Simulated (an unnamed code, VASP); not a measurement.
**Two plane-wave programs on Ba**

```
Ba
1.0
     0.00000    3.23267    3.20034
     3.23267    0.00000    3.20034
     3.23267    3.23267    0.00000
Ba
1
Direct
  0.00000 0.00000 0.00000
```

Alike in both runs: task single point; functional r2SCAN; k mesh 9 × 9 × 9; occupations fermi-dirac, width 0.05 eV; no spin polarisation.

|  | VASP | unnamed code |
| --- | --- | --- |
| version | VASP 6.6.1 | unnamed code |
| potentials or method | VASP PAW PBE potentials, release 64 (Ba_sv), cutoff 520 eV | plane waves, PAW |
| valence electrons in the cell | 10 | 10 |

|  | VASP | unnamed code | unnamed code less VASP |
| --- | --- | --- | --- |
| pressure (GPa) | 0.0 | 0.0 | -0.04 |

VASP's potentials were made for PBE, not for r2SCAN.

Neither program's run includes spin-orbit coupling.

Run times:

|  | VASP | unnamed code |
| --- | --- | --- |
| wall time | not given | 14 s |
| run on | 1 core | 1 thread |
| processor | Intel Xeon Platinum 8488C (Sapphire Rapids) | Arm Neoverse V1 |
| launch command | `mpirun -np 1 vasp_std > vasp.out` | not recorded |

Each run was timed once on a host shared with other jobs, which can slow it. A time includes anything else that the run computed. The unnamed code was a development build.
